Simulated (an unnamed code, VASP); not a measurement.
# Two plane-wave programs on Zr3Os

```xyz
4
Lattice="3.9288 0.0000 0.0000 0.0000 3.9288 0.0000 0.0000 0.0000 3.9288" Properties=species:S:1:pos:R:3 pbc="T T T"
Zr    0.0000    1.9644    1.9644
Zr    1.9644    0.0000    1.9644
Zr    1.9644    1.9644    0.0000
Os    0.0000    0.0000    0.0000
```

Alike in both runs: task relaxation of cell and atoms; functional PBE; k mesh 4 × 4 × 4; occupations gaussian, width 0.1 eV; no spin polarisation.

|  | VASP | unnamed code |
| --- | --- | --- |
| version | VASP 6.6.1 | unnamed code |
| potentials or method | VASP PAW PBE potentials, release 64 (Zr_sv, Os) | scalar-relativistic, plane waves, PAW |
| plane-wave cutoff (eV) | 600 | 420 |
| valence electrons in the cell | 44 | 52 |

|  | VASP | unnamed code | unnamed code less VASP |
| --- | --- | --- | --- |
| gap on the k mesh at the Fermi level, each at its own relaxed structure (eV) | none | none | - |
| relaxed volume (Å³/atom) | 20.08 | 20.04 | -0.036 |
| relaxed length of the cell vector where the two differ most in proportion (Å) | 4.314 | 4.312 | -0.0025 |

A gap of «none» marks a metal or a gap that the smearing closes. VASP's potentials hold 44 valence electrons a cell and the unnamed code's 52, so a difference there can come from the potentials and not from the codes.

The k mesh is coarse, so the values compare programs but aren't converged. Spin-orbit coupling is off throughout. Noted on VASP's run: the volume moved by over 15 %.

Run times:

|  | VASP | unnamed code |
| --- | --- | --- |
| wall time | not given | 5.6 s |
| run on | 1 core | 1 thread |
| processor | Intel Xeon Platinum 8259CL (Skylake/Cascade Lake) | Intel Xeon 6975P-C (Granite Rapids) |
| launch command | `mpirun -np 1 vasp_std > vasp.out` | `dft run input.yaml --threads 1 --pin off --max-ram 2560MiB --backend cpu --events-out ev --progress --plain --runs-dir out` |

Each time is that of a single run on a shared host, so it is rough. The unnamed code's time covers its whole relaxation, of 6 steps. The unnamed code was a development build.
